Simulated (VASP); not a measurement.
# BP (R3m) in VASP: further runs

Runs on BP. Level: PBE. Tasks: single point.

Program: VASP 6.6.1. These are calculated values, not measurements. Logs are shortened: lines on timing, memory, paths and dates and some standing lists are left out, and cuts for length are marked.

## Step 1: The cell of the first run

The structure is trigonal, space group R3m (No. 160). Conventional cell: a = 3.176 Å, b = 3.176 Å, c = 7.872 Å, α = 90.00°, β = 90.00°, γ = 120.00°. Within 2.6 Å of B (site symmetry 3m) lie 4 P at 1.95 to 1.96 Å. P (site symmetry 3m) has 4 B at 1.95 to 1.96 Å within 2.6 Å.

## Step 2: Single point, PBE (epitaxial 111 strain -1.0%)

The input, INCAR:

```
SYSTEM = BP
ALGO = Normal
EDIFF = 1E-6
ENCUT = 520
GGA = PE
ISIF = 2
ISMEAR = 0
LASPH = .TRUE.
LCHARG = .TRUE.
LELF = .TRUE.
LREAL = .FALSE.
LVHAR = .TRUE.
LWAVE = .FALSE.
NBANDS = 11
NELM = 100
PREC = Accurate
SIGMA = 0.01
```

The input, KPOINTS:

```
k-points
0
G
  6 6 6
  0 0 0
```

The input, POSCAR:

```
BP
1.0
    0.0179056203      2.2635381325      2.2635381325
    2.2635381325      0.0179056203      2.2635381325
    2.2635381325      2.2635381325      0.0179056203
B P
1 1
Direct
    0.0003197658      0.0003197658      0.0003197658
    0.2496802342      0.2496802342      0.2496802342
```

Potentials or basis: VASP PAW PBE potentials, release 64 (B, P).

On the command line:

```
> cat potpaw_PBE.64/B/POTCAR potpaw_PBE.64/P/POTCAR > POTCAR
> mpirun -np 1 vasp_std > vasp.out
```

OUTCAR:

```text
SYSTEM = BP
   EDIFF = 1E-6
   ENCUT = 520
   GGA = PE
   ISIF = 2
   ISMEAR = 0
   LASPH = .TRUE.
   LREAL = .FALSE.
   NELM = 100
   PREC = Accurate

 ion  position               nearest neighbor table
   1  0.000  0.000  0.000-   2 1.95   2 1.95   2 1.95   2 1.96
   2  0.250  0.250  0.250-   1 1.95   1 1.95   1 1.95   1 1.96

  LATTYP: Found a trigonal (rhomboedric) cell.
 ALAT       =     3.2011764034
 COS(alpha) =     0.5078945658

  Lattice vectors:

 A1 = (   0.0179056203,   2.2635381325,   2.2635381325)
 A2 = (   2.2635381325,   0.0179056203,   2.2635381325)
 A3 = (   2.2635381325,   2.2635381325,   0.0179056203)

Analysis of symmetry for initial positions (statically):
=====================================================================
 Subroutine PRICEL returns:
 Original cell was already a primitive cell.

 Routine SETGRP: Setting up the symmetry group for a
 trigonal (rhombohedral) supercell.

 Subroutine GETGRP returns: Found  6 space group operations
 (whereof  6 operations were pure point group operations)
 out of a pool of 12 trial point group operations.

The static configuration has the point symmetry C_3v.

Analysis of symmetry for dynamics (positions and initial velocities):
=====================================================================
 Subroutine PRICEL returns:
 Original cell was already a primitive cell.

 Routine SETGRP: Setting up the symmetry group for a
 trigonal (rhombohedral) supercell.

 Subroutine GETGRP returns: Found  6 space group operations
 (whereof  6 operations were pure point group operations)
 out of a pool of 12 trial point group operations.

The dynamic configuration has the point symmetry C_3v.

 Subroutine INISYM returns: Found  6 space group operations
 (whereof  6 operations are pure point group operations),
 and found     1 'primitive' translations

----------------------------------------------------------------------------------------

                                     Primitive cell

  volume of cell :      22.9197

  direct lattice vectors                    reciprocal lattice vectors
     0.017905620  2.263538132  2.263538132    -0.223531598  0.221777238  0.221777238
     2.263538132  0.017905620  2.263538132     0.221777238 -0.223531598  0.221777238
     2.263538132  2.263538132  0.017905620     0.221777238  0.221777238 -0.223531598

  length of vectors
     3.201176403  3.201176403  3.201176403     0.385144988  0.385144988  0.385144988

  position of ions in fractional coordinates (direct lattice)
     0.000319766  0.000319766  0.000319766
     0.249680234  0.249680234  0.249680234

  ion indices of the primitive-cell ions
   primitive index   ion index
                 1           1
                 2           2

----------------------------------------------------------------------------------------

 KPOINTS: k-points

Automatic generation of k-mesh.
 Grid dimensions read from file:
 generate k-points for:    6    6    6

 Generating k-lattice:

  Cartesian coordinates                     Fractional coordinates (reciprocal lattice)
    -0.037255266  0.036962873  0.036962873     0.166666667  0.000000000 -0.000000000
     0.036962873 -0.037255266  0.036962873     0.000000000  0.166666667 -0.000000000
     0.036962873  0.036962873 -0.037255266     0.000000000  0.000000000  0.166666667

  Length of vectors
     0.064190831  0.064190831  0.064190831

  Shift w.r.t. Gamma in fractional coordinates (k-lattice)
     0.000000000  0.000000000  0.000000000

 Subroutine IBZKPT returns following result:
 ===========================================

 Found     32 irreducible k-points:

 Following reciprocal coordinates:
            Coordinates               Weight
  0.000000  0.000000  0.000000      1.000000
  0.166667  0.000000 -0.000000      6.000000
  0.333333  0.000000  0.000000      6.000000
  0.500000 -0.000000 -0.000000      3.000000
  0.166667  0.166667  0.000000      6.000000
  0.333333  0.166667  0.000000     12.000000
[... 16 lines left out ...]
  0.500000  0.500000  0.166667      6.000000
 -0.333333  0.500000  0.166667     12.000000
 [... further k-points ...]
   k-points           NKPTS =     32   k-points in BZ     NKDIM =     32   number of bands    NBANDS=     11
   number of dos      NEDOS =    301   number of ions     NIONS =      2
   total plane-waves  NPLWV =  13824
   dimension x,y,z NGX =    24 NGY =   24 NGZ =   24
   dimension x,y,z NGXF=    48 NGYF=   48 NGZF=   48
   ions per type =               1   1
   NGX,Y,Z   is equivalent  to a cutoff of  12.46, 12.46, 12.46 a.u.
   NGXF,Y,Z  is equivalent  to a cutoff of  24.93, 24.93, 24.93 a.u.
 SYSTEM =  BP
   PREC   = accura    normal or accurate (medium, high low for compatibility)
   ISTART =      0    job   : 0-new  1-cont  2-samecut
   ICHARG =      2    charge: 1-file 2-atom 10-const
   ISPIN  =      1    spin polarized calculation?
   LNONCOLLINEAR =      F non collinear calculations
   LSORBIT =      F    spin-orbit coupling
   LASPH  =      T    aspherical Exc in radial PAW
   ENCUT  =  520.0 eV  38.22 Ry    6.18 a.u.   5.95  5.95  5.95*2*pi/ulx,y,z
   NELM   =    100;   NELMIN=  2; NELMDL= -5     # of ELM steps
   EDIFF  = 0.1E-05   stopping-criterion for ELM
   LREAL  =      F    real-space projection
   EDIFFG = 0.1E-04   stopping-criterion for IOM
   NSW    =      0    number of steps for IOM
   IBRION =     -1    ionic relax: 0-MD 1-quasi-New 2-CG
   NFREE  =      0    steps in history (QN), initial steepest desc. (CG)
   ISIF   =      2    stress and relaxation
   ISYM   =      2    0-nonsym 1-usesym 2-fastsym
   POTIM  = 0.5000    time-step for ionic-motion
   TEBEG  =    0.0;   TEEND  =   0.0 temperature during run
   PSTRESS=    0.0 pullay stress
   NELECT =       8.0000    total number of electrons
   NUPDOWN=      -1.0000    fix difference up-down
   EMIN   =  10.00;   EMAX   =-10.00  energy-range for DOS
   EFERMI =   0.00;   METHOD = LEGACY
   ISMEAR =     0;   SIGMA  =   0.01  broadening in eV -4-tet -1-fermi 0-gaus
   EFERMI_NEDOS =   21; number of points for ismear=-14 and -15
   IALGO  =     38    algorithm
   IMIX   =      4    mixing-type and parameters
     AMIX     =   0.40;   BMIX     =  1.00
     AMIX_MAG =   1.60;   BMIX_MAG =  1.00
  volume/ion in A,a.u.               =      11.46        77.33
  Fermi-wavevector in a.u.,A,eV,Ry     =   1.152661  2.178214 18.077077  1.328628
  Thomas-Fermi vector in A             =   2.289311
   LORBIT       =      0    0 simple, 1 ext, 2 COOP (PROOUT), +10 PAW based schemes
   GGA     = PE    functional components
   LHFCALC =     F    Hartree Fock is set to
   AEXX    =    0.0000 exact exchange contribution
   IVDW    =     0    specifies the selected vdW correction
   LEPSILON=     F    determine dielectric tensor
   LRPA    =     F    only Hartree local field effects (RPA)
 non-spin polarized calculation
 Gauss-broadening in eV      SIGMA  =   0.01
  energy-cutoff  :      520.00
  volume of cell :       22.92
 maximum number of plane-waves:       628
   NGX = 11   NGY = 11   NGZ = 11

 number of electron       8.0000001 magnetization

 Free energy of the ion-electron system (eV)
  ---------------------------------------------------
  ext. energy  EPLUGINS =         0.00000000
  ---------------------------------------------------
  free energy    TOTEN  =       -12.90319147 eV

  energy without entropy =      -12.90319147  energy(sigma->0) =      -12.90319147

 E-fermi :   7.7455     XC(G=0): -10.9871

 val. band max:        7.7025874102   @ k =   0.0000   0.0000   0.0000
 cond. band min:       8.9383877885   @ k =   0.5000   0.5000  -0.0000
 fundamental gap:      1.2358003783
 Fermi energy:         7.7455198456

 k-point     1 :       0.0000    0.0000    0.0000
  band No.  band energies     occupation
      1      -7.9676      2.00000
      2       7.5968      2.00000
      3       7.7026      2.00000
      4       7.7026      2.00000
      5      10.9528      0.00000
      6      11.1620      0.00000
      7      11.1620      0.00000
      8      15.3440      0.00000
      9      19.3127      0.00000
     10      19.8483      0.00000
     11      19.8483      0.00000

 k-point     2 :       0.1667    0.0000   -0.0000
  band No.  band energies     occupation
      1      -7.4584      2.00000
      2       4.8355      2.00000
      3       6.9310      2.00000
      4       7.0108      2.00000
      5      11.7156      0.00000
      6      11.9362      0.00000
      7      12.0840      0.00000
      8      16.5832      0.00000
      9      18.5731      0.00000
     10      18.6741      0.00000
     11      20.5775      0.00000

 k-point     3 :       0.3333    0.0000    0.0000
  band No.  band energies     occupation
      1      -6.0045      2.00000
      2       0.8722      2.00000
      3       6.1258      2.00000
      4       6.1774      2.00000
      5      11.6162      0.00000
      6      12.4787      0.00000
      7      12.5959      0.00000
      8      17.8636      0.00000
      9      19.4990      0.00000
     10      19.7357      0.00000
     11      21.2948      0.00000

 k-point     4 :       0.5000   -0.0000   -0.0000
  band No.  band energies     occupation
      1      -4.5366      2.00000
      2      -1.5028      2.00000
      3       5.8386      2.00000
      4       5.8771      2.00000
      5      11.5019      0.00000
      6      12.3147      0.00000
      7      12.4250      0.00000
      8      17.8276      0.00000
      9      22.2258      0.00000
     10      22.5766      0.00000
     11      22.7686      0.00000
[... 239 lines left out ...]
 k-point    22 :      -0.1667    0.3333    0.1667
  band No.  band energies     occupation
      1      -4.7475      2.00000
      2       1.0693      2.00000
      3       2.5834      2.00000
      4       4.3329      2.00000
      5      11.6540      0.00000
      6      13.1820      0.00000
      7      14.1688      0.00000
      8      17.2801      0.00000
      9      20.5539      0.00000
     10      21.4183      0.00000
     11      25.7430      0.00000

 k-point    23 :       0.5000    0.5000    0.1667
  band No.  band energies     occupation
      1      -3.8170      2.00000
      2       0.0632      2.00000
      3       2.3540      2.00000
      4       3.9860      2.00000
      5       9.6396      0.00000
      6      11.7712      0.00000
      7      17.8370      0.00000
      8      18.1893      0.00000
      9      21.5456      0.00000
     10      22.8319      0.00000
     11      25.5412      0.00000

 k-point    24 :      -0.3333    0.5000    0.1667
  band No.  band energies     occupation
      1      -2.8008      2.00000
      2      -0.6437      2.00000
      3       2.2584      2.00000
      4       2.3949      2.00000
      5      11.4776      0.00000
      6      12.1652      0.00000
      7      16.8861      0.00000
      8      17.6110      0.00000
      9      20.7484      0.00000
     10      24.0362      0.00000
     11      24.3945      0.00000

 [... further k-points ...]
[... 5 lines left out ...]
  --------------------------------------------------------------------------------------
  -------------------------------------------------------------------------------------
  Total        0.6209804      0.6209804      0.6209804     -0.2210102     -0.2210102     -0.2210102
  in kB       43.4089169     43.4089169     43.4089169    -15.4494650    -15.4494650    -15.4494650
  external PRESSURE =      43.4089169 kB  Pullay stress =       0.0000000 kB

 VOLUME and BASIS-vectors are now :
 -----------------------------------------------------------------------------
  energy-cutoff  :      520.00
  volume of cell :       22.92
      direct lattice vectors                 reciprocal lattice vectors
     0.017905620  2.263538132  2.263538132    -0.223531598  0.221777238  0.221777238
     2.263538132  0.017905620  2.263538132     0.221777238 -0.223531598  0.221777238
     2.263538132  2.263538132  0.017905620     0.221777238  0.221777238 -0.223531598

 POSITION                                       TOTAL-FORCE (eV/Angst)
 -----------------------------------------------------------------------------------
      0.00145      0.00145      0.00145         0.003860      0.003860      0.003860
      1.13479      1.13479      1.13479        -0.003860     -0.003860     -0.003860
 -----------------------------------------------------------------------------------
    total drift:                               -0.000007     -0.000007     -0.000007

  FREE ENERGIE OF THE ION-ELECTRON SYSTEM (eV)
  ---------------------------------------------------
  free  energy   TOTEN  =       -12.9031914730 eV

  energy  without entropy=      -12.9031914730  energy(sigma->0) =      -12.90319147
```

It took 12 s on 1 thread of Intel Xeon 8259CL, shared host; peak memory 0.13 GiB.

Results:

```
Free energy            : -12.9032 eV
Pressure               : 4.3 GPa
Largest force          : 0.007 eV/Å
Band gap on the k mesh : 1.24 eV, indirect (least direct gap 3.25 eV)
```

Forces on the atoms (eV/Å):
```
B    0.004  0.004  0.004
P   -0.004 -0.004 -0.004
```

Stress tensor (GPa, compression positive):
```
 4.34 -1.54 -1.54
-1.54  4.34 -1.54
-1.54 -1.54  4.34
```

Caveat: the cell differs from its parent crystal (epitaxial 111 strain -1.0%).

## Step 3: Single point, PBE (epitaxial 111 strain +1.0%)

The input, INCAR:

```
ALGO = Normal ; EDIFF = 1E-7
ENCUT = 520 ; GGA = PE
ISIF = 2 ; ISMEAR = 0
LASPH = T ; LCHARG = F
LREAL = F ; LWAVE = F
NBANDS = 11 ; NELM = 100
PREC = Accurate ; SIGMA = 0.01
```

The input, KPOINTS:

```
k-points
0
Gamma
  6 6 6
```

The input, POSCAR:

```
BP
1.0
   -0.0176534898      2.2733453358      2.2733453358
    2.2733453358     -0.0176534898      2.2733453358
    2.2733453358      2.2733453358     -0.0176534898
B P
1 1
Direct
   -0.0002845727     -0.0002845727     -0.0002845727
    0.2502845727      0.2502845727      0.2502845727
```

Potentials or basis: VASP PAW PBE potentials, release 64 (B, P).

On the command line:

```
> cat potpaw_PBE.64/B/POTCAR potpaw_PBE.64/P/POTCAR > POTCAR
> mpirun -np 1 vasp_std > vasp.out
```

It took 12 s on 1 thread of Intel Xeon 8259CL, shared host; peak memory 0.13 GiB.

It converged, with:

```yaml
Free_energy: -12.9102 eV
Pressure: -1.7 GPa
Largest_force: 0.007 eV/Å
Band_gap_on_the_k_mesh: 1.29 eV, indirect (least direct gap 3.25 eV)
```

Forces in eV/Å, atoms in the order of the input:
```
B   -0.004 -0.004 -0.004
P    0.004  0.004  0.004
```

Stress tensor (GPa, compression positive):
```
-1.74  1.41  1.41
 1.41 -1.74  1.41
 1.41  1.41 -1.74
```

Levels at points of the mesh, in eV from the valence-band top:
```tsv
k point	band 2	band 3	band 4	band 5	band 6	band 7
(0.00, 0.00, 0.00)	-0.08	-0.08	0.00	3.25	3.25	3.44
(0.50, 0.00, 0.00)	-8.97	-1.78	-1.75	3.67	4.61	4.73
(0.50, 0.50, 0.00)	-8.55	-4.17	-4.05	1.29	1.64	11.87
(0.50, 0.50, 0.50)	-8.96	-1.87	-1.87	3.46	4.58	4.58
```

Caveat: the cell differs from its parent crystal (epitaxial 111 strain +1.0%). A k mesh can miss the band edges.

## Step 4: Single point, PBE (epitaxial 111 strain +2.0%)

The input, INCAR:

```
SYSTEM = BP
ALGO = Normal ; EDIFF = 1E-7
ENCUT = 520 ; GGA = PE
ISIF = 2 ; ISMEAR = 0
LASPH = .True. ; LCHARG = .False.
LREAL = .False. ; LWAVE = .False.
NBANDS = 11 ; NELM = 80
PREC = Accurate ; SIGMA = 0.01
```

The input, KPOINTS:

```
k-points
0
Gamma
  6 6 6
  0 0 0
```

The input, POSCAR:

```
BP
1.0
   -0.0352077424      2.2784742399      2.2784742399
    2.2784742399     -0.0352077424      2.2784742399
    2.2784742399      2.2784742399     -0.0352077424
B P
1 1
Direct
   -0.0005382679     -0.0005382679     -0.0005382679
    0.2505382679      0.2505382679      0.2505382679
```

On the command line:

```
> cat potpaw_PBE.64/B/POTCAR potpaw_PBE.64/P/POTCAR > POTCAR
> mpirun -np 1 vasp_std > vasp.out
```

Wall time 12 s (1 thread of Intel Xeon 8259CL, shared host); peak memory 0.13 GiB.

Results (log left out):

```
Free energy            : -12.8949 eV
Pressure               : -4.4 GPa
Largest force          : 0.014 eV/Å
Band gap on the k mesh : 1.23 eV, indirect (least direct gap 3.12 eV)
```

Forces on the atoms (eV/Å):
```
B   -0.008 -0.008 -0.008
P    0.008  0.008  0.008
```

Stress tensor (GPa, compression positive):
```
-4.40  2.70  2.70
 2.70 -4.40  2.70
 2.70  2.70 -4.40
```

Levels at points of the mesh, in eV from the valence-band top:
```csv
k point,band 1,band 2,band 3,band 4,band 5,band 6,band 7,band 8
"(0.00, 0.00, 0.00)",-15.25,-0.15,-0.15,0.00,3.12,3.12,3.47,6.78
"(0.50, 0.00, 0.00)",-12.12,-8.89,-1.78,-1.74,3.56,4.52,4.76,9.95
"(0.50, 0.50, 0.00)",-10.58,-8.50,-4.21,-3.96,1.23,1.66,11.61,11.74
"(0.50, 0.50, 0.50)",-11.88,-8.87,-1.97,-1.97,3.16,4.47,4.47,9.74
```

Caveat: the cell differs from its parent crystal (epitaxial 111 strain +2.0%). A k mesh can miss the band edges.

## Step 5: Single point, PBE (epitaxial 111 strain +3.0%)

The input, INCAR:

```
PREC = Accurate
ENCUT = 520
EDIFF = 1E-7
ISMEAR = 0
SIGMA = 0.01
LREAL = F
LASPH = T
NELM = 100
ALGO = Normal
ISIF = 2
LWAVE = F
LCHARG = T
GGA = PE
LELF = T
LVHAR = T
NBANDS = 11
```

The input, KPOINTS:

```
regular mesh
0
Gamma
  6 6 6
```

The input, POSCAR:

```
BP
1.0
   -0.0529273656      2.2834377734      2.2834377734
    2.2834377734     -0.0529273656      2.2834377734
    2.2834377734      2.2834377734     -0.0529273656
B P
1 1
Direct
   -0.0007681700     -0.0007681700     -0.0007681700
    0.2507681700      0.2507681700      0.2507681700
```

On the command line:

```
> cat potpaw_PBE.64/B/POTCAR potpaw_PBE.64/P/POTCAR > POTCAR
> mpirun -np 1 vasp_std > vasp.out
```

Wall time 12 s (1 thread of Intel Xeon 8259CL, shared host); peak memory 0.13 GiB.

The run converged. Its results:

```
Free energy            : -12.8684 eV
Pressure               : -6.8 GPa
Largest force          : 0.021 eV/Å
Band gap on the k mesh : 1.17 eV, indirect (least direct gap 3.01 eV)
```

Forces on the atoms (eV/Å):
```
B   -0.012 -0.012 -0.012
P    0.012  0.012  0.012
```

Stress tensor (GPa, compression positive):
```
-6.80  3.90  3.90
 3.90 -6.80  3.90
 3.90  3.90 -6.80
```

Levels at points of the mesh, in eV from the valence-band top:
| k point | band 2 | band 3 | band 4 | band 5 | band 6 | band 7 |
| --- | --- | --- | --- | --- | --- | --- |
| (0.00, 0.00, 0.00) | -0.20 | -0.20 | 0.00 | 3.01 | 3.01 | 3.49 |
| (0.50, 0.00, 0.00) | -8.80 | -1.77 | -1.71 | 3.47 | 4.43 | 4.81 |
| (0.50, 0.50, 0.00) | -8.44 | -4.23 | -3.87 | 1.17 | 1.71 | 11.35 |
| (0.50, 0.50, 0.50) | -8.77 | -2.05 | -2.05 | 2.88 | 4.37 | 4.37 |

Caveat: the cell differs from its parent crystal (epitaxial 111 strain +3.0%).

(Continued in part 2 of 2.)
